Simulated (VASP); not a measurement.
# P3W in VASP: single point with PBE

Aim: the single point of P3W with PBE.

Program: VASP 6.6.1. These are calculated values, not measurements. Logs are shortened: lines on timing, memory, paths and dates and some standing lists are left out, and cuts for length are marked.

### 1 The cell of the first run

The cell holds a slab with vacuum, 8 atoms: a = 3.168 Å, b = 4.536 Å, c = 21.820 Å, α = 90.00°, β = 90.00°, γ = 110.44°.

### 2 Single point, PBE

Input file INCAR:

```
ALGO = Normal
DIPOL = 0.5 0.5 0.500
EDIFF = 1E-6
ENCUT = 400
GGA = PE
GGA_COMPAT = False
IDIPOL = 3
ISIF = 2
ISMEAR = -1
LASPH = True
LCHARG = False
LDIPOL = True
LREAL = False
LWAVE = False
NBANDS = 39
NELM = 120
NELMDL = -8
PREC = Accurate
SIGMA = 0.05
```

Input file KPOINTS:

```
k-points
0
Gamma
  9 9 1
```

Input file POSCAR:

```
P3W
1.0
    3.1680000000      0.0000000000      0.0000000000
   -1.5840000000      4.2500000000      0.0000000000
    0.0000000000      0.0000000000     21.8202076380
P W
6 2
Direct
    0.5583649066      0.1167298132      0.3437180857
    0.3031268581      0.6062537162      0.3580908930
    0.0028658485      0.0057316969      0.4692266866
    0.2893717986      0.5787435972      0.5307733134
    0.9891107889      0.9782215779      0.6419091070
    0.7338727405      0.4677454809      0.6562819143
    0.7153697988      0.4307395976      0.4384235541
    0.5768678482      0.1537356965      0.5615764459
```

Potentials or basis: VASP PAW PBE potentials, release 64 (P, W_sv).

Command:

```console
> cat potpaw_PBE.64/P/POTCAR potpaw_PBE.64/W_sv/POTCAR > POTCAR
> mpirun -np 1 vasp_std > vasp.out
```

OUTCAR:

```text
EDIFF = 1E-6
   ENCUT = 400
   GGA = PE
   ISIF = 2
   ISMEAR = -1
   LASPH = True
   LREAL = False
   NELM = 120
   NELMDL = -8
   PREC = Accurate

 ion  position               nearest neighbor table
   1  0.558  0.117  0.344-   2 2.19   7 2.46   2 2.63   2 2.63
   2  0.303  0.606  0.358-   1 2.19   7 2.48   7 2.48   1 2.63   1 2.63
   3  0.003  0.006  0.469-   7 2.49   7 2.49   7 2.53   8 2.64   8 2.64   4 2.76   4 2.76   4 2.78

   4  0.289  0.579  0.531-   8 2.49   8 2.49   8 2.53   7 2.64   7 2.64   3 2.76   3 2.76   3 2.78

   5  0.989  0.978  0.642-   6 2.19   8 2.48   8 2.48   6 2.63   6 2.63
   6  0.734  0.468  0.656-   5 2.19   8 2.46   5 2.63   5 2.63
   7  0.715  0.431  0.438-   1 2.46   2 2.48   2 2.48   3 2.49   3 2.49   3 2.53   4 2.64   4 2.64
                             8 2.93
   8  0.577  0.154  0.562-   6 2.46   5 2.48   5 2.48   4 2.49   4 2.49   4 2.53   3 2.64   3 2.64
                             7 2.93

  LATTYP: Found a base centered orthorhombic cell.
 ALAT       =     3.1680000000
 B/A-ratio  =     2.6830808081
 C/A-ratio  =     6.8876918049

  Lattice vectors:

 A1 = (   1.5840000000,  -4.2500000000,   0.0000000000)
 A2 = (   1.5840000000,   4.2500000000,   0.0000000000)
 A3 = (   0.0000000000,   0.0000000000,  21.8202076380)

Analysis of symmetry for initial positions (statically):
=====================================================================
 Subroutine PRICEL returns:
 Original cell was already a primitive cell.

 Routine SETGRP: Setting up the symmetry group for a
 base centered orthorhombic supercell.

 Subroutine GETGRP returns: Found  4 space group operations
 (whereof  2 operations were pure point group operations)
 out of a pool of  8 trial point group operations.

The static configuration has the point symmetry C_1h.
 The point group associated with its full space group is C_2h.

Analysis of symmetry for dynamics (positions and initial velocities):
=====================================================================
 Subroutine PRICEL returns:
 Original cell was already a primitive cell.

 Routine SETGRP: Setting up the symmetry group for a
 base centered orthorhombic supercell.

 Subroutine GETGRP returns: Found  4 space group operations
 (whereof  2 operations were pure point group operations)
 out of a pool of  8 trial point group operations.

The dynamic configuration has the point symmetry C_1h.
 The point group associated with its full space group is C_2h.

 Subroutine INISYM returns: Found  4 space group operations
 (whereof  2 operations are pure point group operations),
 and found     1 'primitive' translations

[... 120 lines left out ...]
   ISMEAR =    -1;   SIGMA  =   0.05  broadening in eV -4-tet -1-fermi 0-gaus
   EFERMI_NEDOS =   21; number of points for ismear=-14 and -15
   IALGO  =     38    algorithm
   IMIX   =      4    mixing-type and parameters
     AMIX     =   0.40;   BMIX     =  1.00
     AMIX_MAG =   1.60;   BMIX_MAG =  1.00
  volume/ion in A,a.u.               =      36.72       247.82
  Fermi-wavevector in a.u.,A,eV,Ry     =   0.953249  1.801380 12.363400  0.908684
  Thomas-Fermi vector in A             =   2.081887
   LORBIT       =      0    0 simple, 1 ext, 2 COOP (PROOUT), +10 PAW based schemes
   GGA     = PE    functional components
   LHFCALC =     F    Hartree Fock is set to
   AEXX    =    0.0000 exact exchange contribution
   IVDW    =     0    specifies the selected vdW correction
   LEPSILON=     F    determine dielectric tensor
   LRPA    =     F    only Hartree local field effects (RPA)
 non-spin polarized calculation
  energy-cutoff  :      400.00
  volume of cell :      293.79
 maximum number of plane-waves:      5367
 NGX is ok and might be reduce to    24
   NGX = 11   NGY = 15   NGZ = 71

 number of electron      58.0000004 magnetization

 dipolmoment           0.000000      0.000000      0.000000 electrons x Angstroem

 Free energy of the ion-electron system (eV)
  ---------------------------------------------------
  ext. energy  EPLUGINS =         0.00000000
  ---------------------------------------------------
  free energy    TOTEN  =       -58.13083941 eV

  energy without entropy =      -58.10242084  energy(sigma->0) =      -58.11663012

 E-fermi :   0.6907     XC(G=0):  -5.5394

 val. band max:        0.6629096166   @ k =   0.4444   0.1111   0.0000
 cond. band min:       0.6915952522   @ k =   0.0000   0.3333   0.0000
 fundamental gap:      0.0286856356
 Fermi energy:         0.6906711986

 k-point     1 :       0.0000    0.0000    0.0000
  band No.  band energies     occupation
      1     -73.4338      2.00000
      2     -73.4208      2.00000
      3     -37.8655      2.00000
      4     -37.6736      2.00000
      5     -37.6431      2.00000
      6     -37.6321      2.00000
[... 997 lines left out ...]
     38       4.2644      0.00000
     39       5.2803      0.00000

 [... further k-points ...]

------------------------ aborting loop because EDIFF is reached ----------------------------------------

 vacuum level on the upper side and lower side of the slab       (xc-potential included)        -0.126        -0.126

  FORCE on cell =-STRESS in cart. coord.  units (eV):
  Direction    XX          YY          ZZ          XY          YZ          ZX
  --------------------------------------------------------------------------------------
  -------------------------------------------------------------------------------------
  Total        0.6054956      2.6568119      2.6360730      0.0000000     -2.0798705      0.0000000
  in kB        3.3020875     14.4889997     14.3758996      0.0000000    -11.3426335      0.0000000
  external PRESSURE =      10.7223289 kB  Pullay stress =       0.0000000 kB

 VOLUME and BASIS-vectors are now :
 -----------------------------------------------------------------------------
  energy-cutoff  :      400.00
  volume of cell :      293.79
      direct lattice vectors                 reciprocal lattice vectors
     3.168000000  0.000000000  0.000000000     0.315656566  0.117647059  0.000000000
    -1.584000000  4.250000000  0.000000000     0.000000000  0.235294118  0.000000000
     0.000000000  0.000000000 21.820207638     0.000000000  0.000000000  0.045829078

 POSITION                                       TOTAL-FORCE (eV/Angst)
 -----------------------------------------------------------------------------------
      1.58400      0.49610      7.50000         0.000000      1.218755     -0.854926
      0.00000      2.57658      7.81362         0.000000     -1.000596      0.139915
      0.00000      0.02436     10.23862         0.000000     -0.137046     -0.105954
      0.00000      2.45966     11.58158        -0.000000      0.137046      0.105954
      1.58400      4.15744     14.00659        -0.000000      1.000596     -0.139915
      1.58400      1.98792     14.32021         0.000000     -1.218755      0.854926
      1.58400      1.83064      9.56649         0.000000      0.054926      0.905938
      1.58400      0.65338     12.25371        -0.000000     -0.054926     -0.905938
 -----------------------------------------------------------------------------------
    total drift:                               -0.000004     -0.000001      0.000019

  FREE ENERGIE OF THE ION-ELECTRON SYSTEM (eV)
  ---------------------------------------------------
  free  energy   TOTEN  =       -58.1308394090 eV

  energy  without entropy=      -58.1024208395  energy(sigma->0) =      -58.11663012

 vacuum level on the upper side and lower side of the slab         6.094         6.094
```

OSZICAR:

```text
N       E                     dE             d eps       ncg     rms          rms(c)
DAV:   1     0.399403804713E+03    0.39940E+03   -0.26603E+04  2334   0.104E+03
DAV:   2    -0.330326099512E+02   -0.43244E+03   -0.42270E+03  2441   0.281E+02
DAV:   3    -0.595280371337E+02   -0.26495E+02   -0.26031E+02  2492   0.687E+01
[... 20 lines left out ...]
DAV:  24    -0.581308229145E+02   -0.20659E-04   -0.67762E-07  1603   0.263E-03    0.733E-04
DAV:  25    -0.581308333147E+02   -0.10400E-04   -0.42264E-07  1559   0.136E-03    0.545E-04
DAV:  26    -0.581308368808E+02   -0.35661E-05   -0.13346E-07  1416   0.750E-04    0.205E-04
DAV:  27    -0.581308392282E+02   -0.23475E-05   -0.17074E-07  1474   0.630E-04    0.118E-04
DAV:  28    -0.581308394090E+02   -0.18078E-06   -0.20759E-08  1332   0.322E-04
   1 F= -.58130839E+02 E0= -.58116630E+02  d E =-.284186E-01
```

stdout:

```text
POSCAR found type information on POSCAR P W
 POSCAR found :  2 types and       8 ions
 scaLAPACK will be used
 LDA part: xc-table for (Slater+PW92), standard interpolation
 POSCAR, INCAR and KPOINTS ok, starting setup
 FFT: planning ... GRIDC
 FFT: planning ... GRID_SOFT
 FFT: planning ... GRID
 WAVECAR not read
 entering main loop
```

Wall time 5.6 min (1 thread of Intel Xeon Platinum 8259CL at 2.50GHz (Skylake/Cascade Lake), shared host); peak memory 0.39 GiB.

Results:

```yaml
Free_energy: -58.1308 eV
Largest_force: 1.489 eV/Å
Band_gap_on_the_k_mesh: zero (bands 29 and 30 overlap by 1.33 eV)
```

Forces in eV/Å, atoms in the order of the input:
```
P    0.000  1.219 -0.855
P    0.000 -1.001  0.140
P    0.000 -0.137 -0.106
P    0.000  0.137  0.106
P    0.000  1.001 -0.140
P    0.000 -1.219  0.855
W    0.000  0.055  0.906
W    0.000 -0.055 -0.906
```

Caveat: spin-orbit coupling is left out, which moves the levels of the heavy elements.

The gap in the log of VASP goes by the Fermi energy; the results here count the filled bands.